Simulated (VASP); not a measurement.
# Mn (P6/mmm) in VASP: notebook

Runs on Mn. Level: PBEsol. Tasks: relaxation of cell and atoms, single point.

Program: VASP 6.6.1. These are calculated values, not measurements. Logs are shortened: lines on timing, memory, paths and dates and some standing lists are left out, and cuts for length are marked.

### 1 The cell of the first run

It takes space group P6/mmm (No. 191, hexagonal). Conventional cell: a = 3.850 Å, b = 3.850 Å, c = 2.423 Å, α = 90.00°, β = 90.00°, γ = 120.00°. Mn (site symmetry 6/mmm) has 14 Mn at 2.42 to 2.53 Å within 3.2 Å. Within 2.9 Å of Mn (site symmetry -6m2) lie 11 Mn at 2.22 to 2.53 Å.

### 2 Relaxation of cell and atoms, PBEsol

INCAR reads:

```
SYSTEM = Mn
PREC = Accurate
ENCUT = 600
EDIFF = 1E-6
ISMEAR = 0
SIGMA = 0.1
LREAL = .False.
LASPH = .True.
NELM = 100
ALGO = Normal
ISIF = 3
LWAVE = .False.
LCHARG = .False.
GGA = PS
IBRION = 2
NSW = 100
EDIFFG = -0.01
```

KPOINTS reads:

```
regular mesh
0
Gamma
  15 15 18
  0 0 0
```

POSCAR reads:

```
Mn
1.0
    3.8501080086      0.0000000000      0.0000000000
   -1.9250540043      3.3342913428      0.0000000000
    0.0000000000      0.0000000000      2.4233718159
Mn
3
Direct
    0.0000000000      0.0000000000      0.0000000000
    0.3333333333      0.6666666667      0.5000000000
    0.6666666667      0.3333333333      0.5000000000
```

Potentials or basis: VASP PAW PBE potentials, release 64 (Mn_pv).

The run is started by

```bash
$ cat potpaw_PBE.64/Mn_pv/POTCAR > POTCAR
$ mpirun -np 1 vasp_std > vasp.out
```

OUTCAR:

```text
SYSTEM = Mn
   PREC = Accurate
   ENCUT = 600
   EDIFF = 1E-6
   ISMEAR = 0
   LREAL = .False.
   LASPH = .True.
   NELM = 100
   ISIF = 3
   GGA = PS
   IBRION = 2
   NSW = 100
   EDIFFG = -0.01

 ion  position               nearest neighbor table
   1  0.000  0.000  0.000-   2 2.53   3 2.53   2 2.53   3 2.53   3 2.53   3 2.53   2 2.53   2 2.53
                             3 2.53   3 2.53   2 2.53   2 2.53
   2  0.333  0.667  0.500-   3 2.22   3 2.22   3 2.22   1 2.53   1 2.53   1 2.53   1 2.53   1 2.53
                             1 2.53
   3  0.667  0.333  0.500-   2 2.22   2 2.22   2 2.22   1 2.53   1 2.53   1 2.53   1 2.53   1 2.53
                             1 2.53

  LATTYP: Found a hexagonal cell.
 ALAT       =     3.8501080086
 C/A-ratio  =     0.6294295668

  Lattice vectors:

 A1 = (   3.8501080086,   0.0000000000,   0.0000000000)
 A2 = (  -1.9250540043,   3.3342913428,   0.0000000000)
 A3 = (   0.0000000000,   0.0000000000,   2.4233718159)

Analysis of symmetry for initial positions (statically):
=====================================================================
 Subroutine PRICEL returns:
 Original cell was already a primitive cell.

 Routine SETGRP: Setting up the symmetry group for a
 hexagonal supercell.

 Subroutine GETGRP returns: Found 24 space group operations
 (whereof 24 operations were pure point group operations)
 out of a pool of 24 trial point group operations.

The static configuration has the point symmetry D_6h.

Analysis of symmetry for dynamics (positions and initial velocities):
=====================================================================
 Subroutine PRICEL returns:
 Original cell was already a primitive cell.

 Routine SETGRP: Setting up the symmetry group for a
 hexagonal supercell.

 Subroutine GETGRP returns: Found 24 space group operations
 (whereof 24 operations were pure point group operations)
 out of a pool of 24 trial point group operations.

The dynamic configuration has the point symmetry D_6h.

 Subroutine INISYM returns: Found 24 space group operations
 (whereof 24 operations are pure point group operations),
 and found     1 'primitive' translations

----------------------------------------------------------------------------------------

                                     Primitive cell

  volume of cell :      31.1097

  direct lattice vectors                    reciprocal lattice vectors
     3.850108009  0.000000000  0.000000000     0.259732973  0.149956902  0.000000000
    -1.925054004  3.334291343  0.000000000     0.000000000  0.299913804  0.000000000
     0.000000000  0.000000000  2.423371816     0.000000000  0.000000000  0.412648193

  length of vectors
     3.850108009  3.850108009  2.423371816     0.299913804  0.299913804  0.412648193

  position of ions in fractional coordinates (direct lattice)
     0.000000000  0.000000000  0.000000000
     0.333333333  0.666666667  0.500000000
     0.666666667  0.333333333  0.500000000

  ion indices of the primitive-cell ions
   primitive index   ion index
                 1           1
                 2           2
                 3           3

----------------------------------------------------------------------------------------

 KPOINTS: regular mesh

Automatic generation of k-mesh.
 Grid dimensions read from file:
 generate k-points for:   15   15   18

 Generating k-lattice:

  Cartesian coordinates                     Fractional coordinates (reciprocal lattice)
     0.017315532  0.009997127  0.000000000     0.066666667 -0.000000000  0.000000000
     0.000000000  0.019994254  0.000000000     0.000000000  0.066666667  0.000000000
     0.000000000  0.000000000  0.022924900     0.000000000  0.000000000  0.055555556

  Length of vectors
     0.019994254  0.019994254  0.022924900

  Shift w.r.t. Gamma in fractional coordinates (k-lattice)
     0.000000000  0.000000000  0.000000000

 Subroutine IBZKPT returns following result:
 ===========================================

 Found    270 irreducible k-points:

 Following reciprocal coordinates:
            Coordinates               Weight
  0.000000  0.000000  0.000000      1.000000
  0.066667  0.000000  0.000000      6.000000
  0.133333  0.000000  0.000000      6.000000
  0.200000  0.000000  0.000000      6.000000
  0.266667  0.000000  0.000000      6.000000
  0.333333  0.000000  0.000000      6.000000
[... 16 lines left out ...]
  0.333333  0.200000  0.000000     12.000000
  0.400000  0.200000  0.000000      6.000000
 [... further k-points ...]
   k-points           NKPTS =    270   k-points in BZ     NKDIM =    270   number of bands    NBANDS=     23
   number of dos      NEDOS =    301   number of ions     NIONS =      3
   total plane-waves  NPLWV =  20480
   dimension x,y,z NGX =    32 NGY =   32 NGZ =   20
   dimension x,y,z NGXF=    64 NGYF=   64 NGZF=   40
   ions per type =               3
   NGX,Y,Z   is equivalent  to a cutoff of  13.82, 13.82, 13.72 a.u.
   NGXF,Y,Z  is equivalent  to a cutoff of  27.63, 27.63, 27.44 a.u.
 SYSTEM =  Mn
   PREC   = accura    normal or accurate (medium, high low for compatibility)
   ISTART =      0    job   : 0-new  1-cont  2-samecut
   ICHARG =      2    charge: 1-file 2-atom 10-const
   ISPIN  =      1    spin polarized calculation?
   LNONCOLLINEAR =      F non collinear calculations
   LSORBIT =      F    spin-orbit coupling
   LASPH  =      T    aspherical Exc in radial PAW
   ENCUT  =  600.0 eV  44.10 Ry    6.64 a.u.   7.69  7.69  4.84*2*pi/ulx,y,z
   NELM   =    100;   NELMIN=  2; NELMDL= -5     # of ELM steps
   EDIFF  = 0.1E-05   stopping-criterion for ELM
   LREAL  =      F    real-space projection
   EDIFFG = -.1E-01   stopping-criterion for IOM
   NSW    =    100    number of steps for IOM
   IBRION =      2    ionic relax: 0-MD 1-quasi-New 2-CG
   NFREE  =      1    steps in history (QN), initial steepest desc. (CG)
   ISIF   =      3    stress and relaxation
   ISYM   =      2    0-nonsym 1-usesym 2-fastsym
   POTIM  = 0.5000    time-step for ionic-motion
   TEBEG  =    0.0;   TEEND  =   0.0 temperature during run
   PSTRESS=    0.0 pullay stress
   NELECT =      39.0000    total number of electrons
   NUPDOWN=      -1.0000    fix difference up-down
   EMIN   =  10.00;   EMAX   =-10.00  energy-range for DOS
   EFERMI =   0.00;   METHOD = LEGACY
   ISMEAR =     0;   SIGMA  =   0.10  broadening in eV -4-tet -1-fermi 0-gaus
   EFERMI_NEDOS =   21; number of points for ismear=-14 and -15
   IALGO  =     38    algorithm
   IMIX   =      4    mixing-type and parameters
     AMIX     =   0.40;   BMIX     =  1.00
     AMIX_MAG =   1.60;   BMIX_MAG =  1.00
  volume/ion in A,a.u.               =      10.37        69.98
  Fermi-wavevector in a.u.,A,eV,Ry     =   1.765215  3.335772 42.395521  3.115983
  Thomas-Fermi vector in A             =   2.833040
   LORBIT       =      0    0 simple, 1 ext, 2 COOP (PROOUT), +10 PAW based schemes
   GGA     = PS    functional components
   LHFCALC =     F    Hartree Fock is set to
   AEXX    =    0.0000 exact exchange contribution
   IVDW    =     0    specifies the selected vdW correction
   LEPSILON=     F    determine dielectric tensor
   LRPA    =     F    only Hartree local field effects (RPA)
 conjugate gradient relaxation of ions
 non-spin polarized calculation
 Gauss-broadening in eV      SIGMA  =   0.10
  energy-cutoff  :      600.00
  volume of cell :       31.11
 maximum number of plane-waves:      1078
 NGX is ok and might be reduce to    32

--------------------------------------- Ionic step        1  -------------------------------------------

 number of electron      38.9999981 magnetization

 Free energy of the ion-electron system (eV)
  ---------------------------------------------------
  ext. energy  EPLUGINS =         0.00000000
  ---------------------------------------------------
  free energy    TOTEN  =       -28.99154107 eV

  energy without entropy =      -28.97500180  energy(sigma->0) =      -28.98327144

------------------------ aborting loop because EDIFF is reached ----------------------------------------

  FORCE on cell =-STRESS in cart. coord.  units (eV):
  Direction    XX          YY          ZZ          XY          YZ          ZX
  --------------------------------------------------------------------------------------
  -------------------------------------------------------------------------------------
  Total        0.1299173      0.1299173      0.0832809      0.0000000      0.0000000      0.0000000
  in kB        6.6908455      6.6908455      4.2890359      0.0000000      0.0000000      0.0000000
  external PRESSURE =       5.8902423 kB  Pullay stress =       0.0000000 kB

 VOLUME and BASIS-vectors are now :
 -----------------------------------------------------------------------------
  energy-cutoff  :      600.00
  volume of cell :       31.11
      direct lattice vectors                 reciprocal lattice vectors
     3.850108009  0.000000000  0.000000000     0.259732973  0.149956902  0.000000000
    -1.925054004  3.334291343  0.000000000     0.000000000  0.299913804  0.000000000
     0.000000000  0.000000000  2.423371816     0.000000000  0.000000000  0.412648193
[... 38 lines left out ...]
 POSITION                                       TOTAL-FORCE (eV/Angst)
 -----------------------------------------------------------------------------------
      0.00000      0.00000      0.00000        -0.000000     -0.000000      0.000000
     -0.00000      2.22750      1.21331         0.000000     -0.000000      0.000000
      1.92908      1.11375      1.21331        -0.000000      0.000000     -0.000000
 -----------------------------------------------------------------------------------
    total drift:                               -0.000000      0.000000      0.000000

  FREE ENERGIE OF THE ION-ELECTRON SYSTEM (eV)
  ---------------------------------------------------
  free  energy   TOTEN  =       -28.9911181520 eV

  energy  without entropy=      -28.9743939933  energy(sigma->0) =      -28.98275607

--------------------------------------- Ionic step        3  -------------------------------------------

 number of electron      38.9999981 magnetization

 Free energy of the ion-electron system (eV)
  ---------------------------------------------------
  ext. energy  EPLUGINS =         0.00000000
  ---------------------------------------------------
  free energy    TOTEN  =       -28.99160792 eV

  energy without entropy =      -28.97501728  energy(sigma->0) =      -28.98331260

 E-fermi :  10.7315     XC(G=0): -14.3834

 val. band max:       10.7313150291   @ k =   0.2000   0.2000   0.3889
 cond. band min:      10.7332236778   @ k =   0.1333   0.1333   0.1111
 fundamental gap:      0.0019086487
 Fermi energy:        10.7314641765

 k-point     1 :       0.0000    0.0000    0.0000
  band No.  band energies     occupation
      1     -37.3972      2.00000
      2     -37.3972      2.00000
      3     -37.0248      2.00000
      4     -37.0248      2.00000
      5     -36.8868      2.00000
      6     -36.6739      2.00000
[... 15 lines left out ...]
     22      10.7453      0.84524
     23      10.7453      0.84523
[... 575 lines left out ...]
      1     -37.5178      2.00000
      2     -37.2459      2.00000
      3     -37.0833      2.00000
      4     -36.7705      2.00000
      5     -36.7453      2.00000
      6     -36.7391      2.00000
[... 15 lines left out ...]
     22      11.9465      0.00000
     23      12.2798      0.00000

 [... further k-points ...]
[... 5 lines left out ...]
  --------------------------------------------------------------------------------------
  -------------------------------------------------------------------------------------
  Total        0.0018197      0.0018197     -0.0207699      0.0000000      0.0000000      0.0000000
  in kB        0.0935732      0.0935732     -1.0680482      0.0000000      0.0000000      0.0000000
  external PRESSURE =      -0.2936340 kB  Pullay stress =       0.0000000 kB

 VOLUME and BASIS-vectors are now :
 -----------------------------------------------------------------------------
  energy-cutoff  :      600.00
  volume of cell :       31.16
      direct lattice vectors                 reciprocal lattice vectors
     3.852315935  0.000000000  0.000000000     0.259584109  0.149870955 -0.000000000
    -1.926157967  3.336203463  0.000000000     0.000000000  0.299741911 -0.000000000
     0.000000000  0.000000000  2.424262678    -0.000000000 -0.000000000  0.412496554

 POSITION                                       TOTAL-FORCE (eV/Angst)
 -----------------------------------------------------------------------------------
      0.00000      0.00000      0.00000         0.000000     -0.000000      0.000000
     -0.00000      2.22414      1.21213        -0.000000      0.000000      0.000000
      1.92616      1.11207      1.21213        -0.000000     -0.000000     -0.000000
 -----------------------------------------------------------------------------------
    total drift:                               -0.000000      0.000000      0.000000

  FREE ENERGIE OF THE ION-ELECTRON SYSTEM (eV)
  ---------------------------------------------------
  free  energy   TOTEN  =       -28.9916079193 eV

  energy  without entropy=      -28.9750172799  energy(sigma->0) =      -28.98331260

 reached required accuracy - stopping structural energy minimisation
```

It took 3.5 min on 1 thread of Intel Xeon Platinum 8488C (Sapphire Rapids), shared host; peak memory 0.3 GiB.

Results:

| Item | Value |
| --- | --- |
| Free energy | -28.9916 eV |
| Relaxed volume | 10.39 Å³/atom |
| Relaxed cell | a = 3.852 Å, b = 3.852 Å, c = 2.424 Å, α = 90.00°, β = 90.00°, γ = 120.00° |
| Space group after relaxing (to 0.05 Å) | P6/mmm (No. 191) |
| Energy gained by relaxing | 0.0 meV/atom |
| Ionic steps | 3 |
| Pressure after relaxing | 0.0 GPa |

Final structure:
```cif
data_structure
_symmetry_space_group_name_H-M 'P 1'
_symmetry_Int_Tables_number 1
_cell_length_a 3.8523
_cell_length_b 3.8523
_cell_length_c 2.4243
_cell_angle_alpha 90.000
_cell_angle_beta 90.000
_cell_angle_gamma 120.000
_cell_volume 31.16
loop_
_atom_site_label
_atom_site_type_symbol
_atom_site_fract_x
_atom_site_fract_y
_atom_site_fract_z
_atom_site_occupancy
Mn1 Mn 0.00000 0.00000 0.00000 1
Mn2 Mn 0.33333 0.66667 0.50000 1
Mn3 Mn 0.66667 0.33333 0.50000 1
```

Caveat: the PAW data sets were made with another functional, which shifts forces and pressure a little; the run has no spin polarisation. Spin polarisation is off, so any magnetic state and its effect on volume and gap are missing.

### 3 Single point, PBEsol, collinear spin, ferromagnetic start

This run uses another cell than the first one: it holds 1 atom, not 3.

INCAR reads:

```
ALGO     = Normal         # electronic algorithm
EDIFF    = 1E-6           # SCF threshold, eV
ENCUT    = 520            # plane-wave cutoff, eV
GGA      = PS             # functional
ISIF     = 2              # what is computed and relaxed
ISMEAR   = 0              # smearing method
ISPIN    = 2              # spin polarisation
LASPH    = True           # aspherical terms in the spheres
LCHARG   = False          # write CHGCAR
LMAXMIX  = 4              # l up to which the mixer works
LORBIT   = 11             # projections on sites
LREAL    = False          # projectors in reciprocal space
LWAVE    = False          # write WAVECAR
MAGMOM   = 2.06           # initial moments
NBANDS   = 16             # bands
NELM     = 150            # most SCF steps
PREC     = Accurate       # precision mode
SIGMA    = 0.1            # smearing width, eV
```

KPOINTS reads:

```
k-points
0
Gamma
  9 9 8
```

POSCAR reads:

```
Mn
1.0
    2.4509073916      0.0000000000      0.0000000000
   -1.2254536958      2.1225480635      0.0000000000
    0.0000000000      0.0000000000      2.1060782480
Mn
1
Direct
    0.0000000000      0.0000000000      0.0000000000
```

Potentials or basis: VASP PAW PBE potentials, release 64 (Mn_pv).

The run is started by

```bash
$ cat potpaw_PBE.64/Mn_pv/POTCAR > POTCAR
$ mpirun -np 1 vasp_std > vasp.out
```

It took 12 s on 1 thread of Intel Xeon Platinum 8375C at 2.90GHz (Ice Lake), shared host; peak memory 0.13 GiB.

The run converged. Its results:

- Free energy: -9.1235 eV
- Pressure: 0.4 GPa
- Net moment: 0.00 μB per cell
- Valence electrons inside the program's atomic spheres: Mn 12.10

Stress tensor (GPa, compression positive):
```
-0.02  0.00  0.00
 0.00 -0.02  0.00
 0.00  0.00  1.26
```

Levels at points of the mesh, in eV from the Fermi level:
Spin up:
```tsv
k point	band 4	band 5	band 6	band 7	band 8	band 9	band 10	band 11
(0.00, 0.00, 0.00)	-8.40	-4.11	-1.31	-1.31	2.06	2.06	19.83	24.63
(0.00, 0.00, 0.50)	-3.23	-0.76	-0.76	-0.48	-0.48	-0.26	8.77	26.15
```
Spin down:
```csv
k point,band 4,band 5,band 6,band 7,band 8,band 9,band 10,band 11
"(0.00, 0.00, 0.00)",-8.40,-4.11,-1.31,-1.31,2.06,2.06,19.83,24.63
"(0.00, 0.00, 0.50)",-3.23,-0.76,-0.76,-0.48,-0.48,-0.26,8.77,26.15
```

Caveat: the k points lie up to 0.37 Å⁻¹ apart; the starting moments collapsed, and a magnetic state may lie lower; the PAW data sets were made with another functional, which shifts forces and pressure a little.

(Continued in part 2 of 2.)
